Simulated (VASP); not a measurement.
# WSe2 in VASP: single point with LDA

Aim: the single point of WSe2 with LDA.

Everything below comes from runs of VASP 6.6.1. Logs are shortened: lines on timing, memory, paths and dates and some standing lists are left out, and cuts for length are marked.

### 1 The cell of the first run

The cell holds a slab with vacuum, 3 atoms: a = 3.247 Å, b = 3.247 Å, c = 25.113 Å, α = 90.00°, β = 90.00°, γ = 120.00°.

### 2 Single point, LDA

INCAR

```
PREC = Accurate
ENCUT = 400
EDIFF = 1E-6
ISMEAR = 0
SIGMA = 0.04
LREAL = F
LASPH = T
NELM = 120
ALGO = Normal
ISIF = 2
LWAVE = F
LCHARG = T
LDIPOL = T
IDIPOL = 3
DIPOL = 0.5 0.5 0.649
GGA = CA
LELF = T
LVHAR = T
LVACPOTAV = T
NBANDS = 20
GGA_COMPAT = F
NELMDL = -8
```

KPOINTS

```
regular mesh
0
Gamma
  12 12 1
```

POSCAR

```
WSe2
1.0
    3.2472578898      0.0000000000      0.0000000000
   -1.6236289449      2.8122078252      0.0000000000
    0.0000000000      0.0000000000     25.1132430564
Se W
2 1
Direct
    0.3333333333      0.6666666667      0.5821094601
    0.3333333333      0.6666666667      0.7159383469
    1.0000000000      0.0000000000      0.6497708536
```

Potentials or basis: VASP PAW LDA potentials, release 64 (Se, W_sv).

On the command line:

```
> cat potpaw_LDA.64/Se/POTCAR potpaw_LDA.64/W_sv/POTCAR > POTCAR
> mpirun -np 1 vasp_std > vasp.out
```

OUTCAR:

```text
PREC = Accurate
   ENCUT = 400
   EDIFF = 1E-6
   ISMEAR = 0
   LREAL = F
   LASPH = T
   NELM = 120
   ISIF = 2
   GGA = CA
   NELMDL = -8

 ion  position               nearest neighbor table
   1  0.333  0.667  0.582-   3 2.53   3 2.53   3 2.53
   2  0.333  0.667  0.716-   3 2.51   3 2.51   3 2.51
   3  0.000  0.000  0.650-   2 2.51   2 2.51   2 2.51   1 2.53   1 2.53   1 2.53

  LATTYP: Found a hexagonal cell.
 ALAT       =     3.2472578898
 C/A-ratio  =     7.7336768155

  Lattice vectors:

 A1 = (   3.2472578898,   0.0000000000,   0.0000000000)
 A2 = (  -1.6236289449,   2.8122078252,   0.0000000000)
 A3 = (   0.0000000000,   0.0000000000,  25.1132430564)

Analysis of symmetry for initial positions (statically):
=====================================================================
 Subroutine PRICEL returns:
 Original cell was already a primitive cell.

 Routine SETGRP: Setting up the symmetry group for a
 hexagonal supercell.

 Subroutine GETGRP returns: Found  6 space group operations
 (whereof  6 operations were pure point group operations)
 out of a pool of 24 trial point group operations.

The static configuration has the point symmetry C_3v.

Analysis of symmetry for dynamics (positions and initial velocities):
=====================================================================
 Subroutine PRICEL returns:
 Original cell was already a primitive cell.

 Routine SETGRP: Setting up the symmetry group for a
 hexagonal supercell.

 Subroutine GETGRP returns: Found  6 space group operations
 (whereof  6 operations were pure point group operations)
 out of a pool of 24 trial point group operations.

The dynamic configuration has the point symmetry C_3v.

 Subroutine INISYM returns: Found  6 space group operations
 (whereof  6 operations are pure point group operations),
 and found     1 'primitive' translations

----------------------------------------------------------------------------------------

                                     Primitive cell

  volume of cell :     229.3332

  direct lattice vectors                    reciprocal lattice vectors
     3.247257890  0.000000000  0.000000000     0.307952135  0.177796248  0.000000000
    -1.623628945  2.812207825  0.000000000     0.000000000  0.355592496  0.000000000
     0.000000000  0.000000000 25.113243056     0.000000000  0.000000000  0.039819628

[... 80 lines left out ...]
   LREAL  =      F    real-space projection
   EDIFFG = 0.1E-04   stopping-criterion for IOM
   NSW    =      0    number of steps for IOM
   IBRION =     -1    ionic relax: 0-MD 1-quasi-New 2-CG
   NFREE  =      0    steps in history (QN), initial steepest desc. (CG)
   ISIF   =      2    stress and relaxation
   ISYM   =      2    0-nonsym 1-usesym 2-fastsym
   POTIM  = 0.5000    time-step for ionic-motion
   TEBEG  =    0.0;   TEEND  =   0.0 temperature during run
   PSTRESS=    0.0 pullay stress
   NELECT =      26.0000    total number of electrons
   NUPDOWN=      -1.0000    fix difference up-down
   EMIN   =  10.00;   EMAX   =-10.00  energy-range for DOS
   EFERMI =   0.00;   METHOD = LEGACY
   ISMEAR =     0;   SIGMA  =   0.04  broadening in eV -4-tet -1-fermi 0-gaus
   EFERMI_NEDOS =   21; number of points for ismear=-14 and -15
   IALGO  =     38    algorithm
   IMIX   =      4    mixing-type and parameters
     AMIX     =   0.40;   BMIX     =  1.00
     AMIX_MAG =   1.60;   BMIX_MAG =  1.00
  volume/ion in A,a.u.               =      76.44       515.87
  Fermi-wavevector in a.u.,A,eV,Ry     =   0.792338  1.497301  8.541723  0.627799
  Thomas-Fermi vector in A             =   1.898056
   LORBIT       =      0    0 simple, 1 ext, 2 COOP (PROOUT), +10 PAW based schemes
   GGA     = CA    functional components
   LHFCALC =     F    Hartree Fock is set to
   AEXX    =    0.0000 exact exchange contribution
   IVDW    =     0    specifies the selected vdW correction
   LEPSILON=     F    determine dielectric tensor
   LRPA    =     F    only Hartree local field effects (RPA)
 non-spin polarized calculation
 Gauss-broadening in eV      SIGMA  =   0.04
  energy-cutoff  :      400.00
  volume of cell :      229.33
 maximum number of plane-waves:      4199
 NGX is ok and might be reduce to    24
   NGX = 11   NGY = 11   NGZ = 81

 dipolmoment           0.000000      0.000000     -0.000080 electrons x Angstroem

 number of electron      26.0000000 magnetization

 dipolmoment           0.000000      0.000000      0.001744 electrons x Angstroem

 Free energy of the ion-electron system (eV)
  ---------------------------------------------------
  ext. energy  EPLUGINS =         0.00000000
  ---------------------------------------------------
  free energy    TOTEN  =       -24.11712012 eV

  energy without entropy =      -24.11712012  energy(sigma->0) =      -24.11712012

 E-fermi :  -2.1782     XC(G=0):  -3.3106

 val. band max:       -2.3632950300   @ k =   0.3333   0.3333   0.0000
 cond. band min:      -0.7269296429   @ k =   0.1667   0.1667   0.0000
 fundamental gap:      1.6363653871
 Fermi energy:        -2.1782324317

 k-point     1 :       0.0000    0.0000    0.0000
  band No.  band energies     occupation
      1     -75.8639      2.00000
      2     -40.4079      2.00000
      3     -40.2251      2.00000
      4     -40.2251      2.00000
      5     -17.2938      2.00000
      6     -16.0102      2.00000
[... 426 lines left out ...]
     19       4.2682      0.00000
     20       6.2905      0.00000

------------------------ aborting loop because EDIFF is reached ----------------------------------------

  FORCE on cell =-STRESS in cart. coord.  units (eV):
  Direction    XX          YY          ZZ          XY          YZ          ZX
  --------------------------------------------------------------------------------------
  -------------------------------------------------------------------------------------
  Total       -0.1006532     -0.1006532     -0.6152199      0.0000000      0.0000000      0.0000000
  in kB       -0.7031875     -0.7031875     -4.2980748      0.0000000      0.0000000      0.0000000
  external PRESSURE =      -1.9014833 kB  Pullay stress =       0.0000000 kB

 VOLUME and BASIS-vectors are now :
 -----------------------------------------------------------------------------
  energy-cutoff  :      400.00
  volume of cell :      229.33
      direct lattice vectors                 reciprocal lattice vectors
     3.247257890  0.000000000  0.000000000     0.307952135  0.177796248  0.000000000
    -1.623628945  2.812207825  0.000000000     0.000000000  0.355592496  0.000000000
     0.000000000  0.000000000 25.113243056     0.000000000  0.000000000  0.039819628

 POSITION                                       TOTAL-FORCE (eV/Angst)
 -----------------------------------------------------------------------------------
     -0.00000      1.87481     14.61866         0.000000     -0.000000      0.451113
     -0.00000      1.87481     17.97953         0.000000     -0.000000      0.106530
      0.00000      0.00000     16.31785        -0.000000      0.000000     -0.557643
 -----------------------------------------------------------------------------------
    total drift:                               -0.000000      0.000000      0.000746

  FREE ENERGIE OF THE ION-ELECTRON SYSTEM (eV)
  ---------------------------------------------------
  free  energy   TOTEN  =       -24.1171201177 eV

  energy  without entropy=      -24.1171201177  energy(sigma->0) =      -24.11712012

 vacuum level on the upper side and lower side of the slab         3.007         2.972
```

Wall time 99 s (1 thread of Intel Xeon 8481C, shared host); peak memory 0.26 GiB.

What came out:

```
Free energy            : -24.1171 eV
Largest force          : 0.558 eV/Å
Band gap on the k mesh : 1.64 eV (least direct gap 1.78 eV)
```

Forces in eV/Å, atoms in the order of the input:
```
Se   0.000  0.000  0.451
Se   0.000  0.000  0.107
W    0.000  0.000 -0.558
```

Levels at points of the mesh, in eV from the valence-band top:
```
           k point  band 11  band 12  band 13  band 14  band 15  band 16
(0.00, 0.00, 0.00)    -1.11    -1.11    -0.49     3.11     3.11     3.32
(0.50, 0.00, 0.00)    -2.21    -0.99    -0.75     2.60     2.88     3.76
```

Caveat: spin-orbit coupling is left out, which moves the levels of the heavy elements.
